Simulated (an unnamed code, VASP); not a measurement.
This is a calculation of SiC for VASP 6.6.1.

Contents of INCAR:

```
SYSTEM = SiC
ALGO = Normal
EDIFF = 1E-6
ENCUT = 600
GGA = LIBXC
GGA_COMPAT = .False.
ISIF = 2
ISMEAR = -1
LASPH = .True.
LCHARG = .True.
LELF = .True.
LIBXC1 = GGA_X_B88
LIBXC2 = GGA_C_PBE
LREAL = .False.
LVHAR = .True.
LWAVE = .False.
NBANDS = 11
NELM = 120
PREC = Accurate
SIGMA = 0.05
```

Contents of KPOINTS:

```
k-points
0
Gamma
  10 10 10
  0 0 0
```

The input POSCAR:

```
SiC
1.0
    0.0000000000      2.1495504440      2.1495504440
    2.1495504440      0.0000000000      2.1495504440
    2.1495504440      2.1495504440      0.0000000000
Si C
1 1
Direct
    0.0000000000      0.0000000000      0.0000000000
    0.7500000000      0.7500000000      0.7500000000
```

Potentials or basis: VASP PAW PBE potentials, release 64 (Si, C).

Command:

```bash
$ cat potpaw_PBE.64/Si/POTCAR potpaw_PBE.64/C/POTCAR > POTCAR
$ mpirun -np 1 vasp_std > vasp.out
```

Translate it to the unnamed code. Potentials there: unnamed-code PAW.

As run (the cutoff follows the program's own potentials):

File input.yaml:

```yaml
crystal:
  lattice:
    - [0.0, 2.149550444, 2.149550444]
    - [2.149550444, 0.0, 2.149550444]
    - [2.149550444, 2.149550444, 0.0]
  atoms:
    - { symbol: Si, position: [0.0, 0.0, 0.0] }
    - { symbol: C, position: [0.75, 0.75, 0.75] }
hamiltonian:
  xc: { exchange: b88, correlation: pbe }
  pseudopotentials: { kind: paw }
kpoints:
  mp_grid: { grid: [10, 10, 10] }
scf:
  occupations: { method: fermi_dirac, width: 0.05 }
output:
  forces: true
  stress: true
  eigenvalues: true
```

Potentials or basis: unnamed-code PAW.

Launch:

```bash
$ dft run input.yaml --threads 2 --pin off --max-ram 5120MiB --backend cpu --events-out ev --progress --plain --runs-dir out
```

Both were run:

|  | VASP | unnamed code | unnamed code less VASP |
| --- | --- | --- | --- |
| gap on the k mesh at the Fermi level (eV) | 1.33 | 1.33 | +0.007 |
| least direct gap on the mesh (eV) | 4.59 | 4.60 | +0.010 |
| pressure (GPa) | 13.1 | 13.4 | +0.24 |

VASP's potentials were made for PBE, not for b88 exchange, pbe correlation. With one functional, cell and mesh, what is left measures potentials, basis and numerics.

Time and hardware:

|  | VASP | unnamed code |
| --- | --- | --- |
| wall time | not given | 0.54 s |
| run on | 1 core | 2 threads |
| processor | Intel Xeon Platinum 8259CL (Skylake/Cascade Lake) | AMD EPYC 7B13 (Zen 3) |
| launch command | `mpirun -np 1 vasp_std > vasp.out` | `dft run input.yaml --threads 2 --pin off --max-ram 5120MiB --backend cpu --events-out ev --progress --plain --runs-dir out` |

Each time is that of a single run on a host shared with other jobs, which can slow it. A time includes anything else that the run computed. The unnamed code was a development build. These times show the scale of the cost.
